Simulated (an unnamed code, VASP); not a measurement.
**Te2Pb3Se in VASP and in the unnamed code**

```xyz
12
Lattice="2.2483 -6.4907 0.0000 2.2483 6.4907 0.0000 0.0000 0.0000 13.9779" Properties=species:S:1:pos:R:3 pbc="T T T"
Te    2.2483   -4.8416   12.8713
Te    2.2483   -4.8416    8.0955
Te    2.2483    4.8416    1.1066
Te    2.2483    4.8416    5.8824
Pb    2.2483   -1.7871   12.6848
Pb    2.2483   -1.8281    3.4945
Pb    2.2483   -1.7871    8.2821
Pb    2.2483    1.8281   10.4834
Pb    2.2483    1.7871    1.2931
Pb    2.2483    1.7871    5.6958
Se    2.2483   -4.6530    3.4945
Se    2.2483    4.6530   10.4834
```

Alike in both runs: functional PBE; k mesh 6 × 6 × 2; occupations gaussian, width 0.02 eV; no spin polarisation.

The unnamed code relaxed the structure, and its values are those at the end. VASP's run is a single point on that final structure, the one shown.

|  | VASP | unnamed code |
| --- | --- | --- |
| version | VASP 6.6.1 | unnamed code |
| potentials or method | VASP PAW PBE potentials, release 64 (Te, Pb_d, Se) | scalar-relativistic, plane waves, PAW |
| plane-wave cutoff (eV) | 520 | 420 |
| valence electrons in the cell | 120 | 180 |

The unnamed code gave:

```
gap on the k mesh at the Fermi level (eV) : 0.93
least direct gap on the mesh (eV)         : 1.23
pressure (GPa)                            : 0.0
rms of the force components (eV/Å)        : 0.002
```

Q: What did VASP give for the same quantities?

A: gap on the k mesh at the Fermi level (eV): 0.93; least direct gap on the mesh (eV): 1.23; pressure (GPa): 0.0; rms of the force components (eV/Å): 0.005.

VASP's potentials hold 120 valence electrons a cell and the unnamed code's 180, so a difference there can come from the potentials and not from the codes.

Neither program's run includes spin-orbit coupling.

Run times:

|  | VASP | unnamed code |
| --- | --- | --- |
| wall time | not given | 130 s |
| run on | 1 core | 4 threads |
| processor | virtual AMD Turin | Arm Neoverse V1 |
| launch command | `mpirun -np 1 vasp_std > vasp.out` | `dft run input.yaml --threads 4 --pin off --max-ram 8192MiB --backend cpu --events-out ev --progress --plain --runs-dir out` |

Each run was timed once on a host shared with other jobs, which can slow it. The unnamed code's time covers its whole relaxation, of 5 steps. The unnamed code was a development build. These times show the scale of the cost.
